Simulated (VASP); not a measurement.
The system is KCdRu.

```
K Cd Ru
1.0
     3.80468    0.00000    0.00000
     0.00000    3.80468    0.00000
     0.00000    0.00000    5.83255
K Cd Ru
1 1 1
Cartesian
  1.9023 1.9023 2.9163
  1.9023 1.9023 0.0000
  0.0000 0.0000 0.0000
```

The cell was generated, and may not be a known phase.

* Program: VASP 6.6.1
* Task: relaxation of cell and atoms
* Functional: PBE
* Potentials or basis: VASP PAW PBE potentials, release 64 (K_sv, Cd, Ru_pv)
* Cutoff: 500 eV
* k mesh: 4 × 4 × 4
* Occupations: gaussian, width 0.1 eV
* Spin: no spin polarisation

At the start: pressure 1.4 GPa; volume 28.14 Å³/atom.

Question: How do energy, volume and symmetry change on relaxing?

Answer: Over 6 steps the energy falls by 53.8 meV/atom and the volume is 30.13 Å³/atom (+7.1 %); space group P4/mmm (No. 123, to 0.1 Å) before and after.

The path:
```
step  energy change (eV)  largest force (eV/Å)  pressure (GPa)  volume (Å³)
   1              0.0000                0.0000            1.37        84.43
   2             -0.1452                0.0000            1.10        87.24
   3             -0.1523                0.0000            1.19        88.37
   4             -0.1533                0.0000            1.16        88.11
   5             -0.1602                0.0000           -0.42        91.33
   6             -0.1614                0.0000            0.00        90.40
```

Final structure:
```
K Cd Ru
1.0
     3.77234    0.00000    0.00000
     0.00000    3.77234    0.00000
     0.00000    0.00000    6.35240
K Cd Ru
1 1 1
Direct
  0.50000 0.50000 0.50000
  0.50000 0.50000 0.00000
  0.00000 0.00000 0.00000
```

Caveat: the k points lie up to 0.42 Å⁻¹ apart in the final cell, too coarse for converged energies and pressures of a metal.

Run time: the PBE cell relaxation behind this (3 atoms in its input) needed 3.7 min on one MPI rank of Intel Xeon 8481C. Command: `mpirun -np 1 vasp_std > vasp.out`. The host was shared with other jobs, which can slow a run.
